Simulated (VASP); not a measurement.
**S: single point with PBEsol**

The system is S.

```
CELL_PARAMETERS angstrom
0.00000 2.02020 2.02020
2.02020 0.00000 2.02020
2.02020 2.02020 0.00000
ATOMIC_POSITIONS crystal
S 0.00000 0.00000 0.00000
```

This isn't the form of S at room conditions, which is orthorhombic, of S8 rings.

```json
{
  "Program": "VASP 6.6.1",
  "Task": "single point",
  "Functional": "PBEsol",
  "Potentials or basis": "VASP PAW PBE potentials, release 64 (S)",
  "Cutoff": "500 eV",
  "k mesh": "16 × 16 × 16",
  "Occupations": "fermi-dirac, width 0.03 eV",
  "Spin": "no spin polarisation"
}
```

* Pressure: -7.8 GPa
* Band gap on the k mesh: zero (bands 3 and 4 overlap by 5.40 eV)

Levels at points of the mesh, in eV from the Fermi level:
```csv
k point,band 1,band 2,band 3,band 4,band 5,band 6,band 7
"(0.00, 0.00, 0.00)",-16.34,3.00,3.00,3.00,12.07,12.07,12.07
"(0.50, 0.00, 0.00)",-12.46,-7.13,1.77,1.77,9.24,11.31,11.31
"(0.50, 0.50, 0.00)",-10.93,-6.17,-0.81,-0.81,5.35,5.98,21.59
```

Wall time 19 s on 1 thread of Intel Xeon 8259CL, with other jobs on the host, peak memory 0.14 GiB.

Caveat: the cell stands under tension; the PAW data sets were made with another functional, which shifts forces and pressure a little.
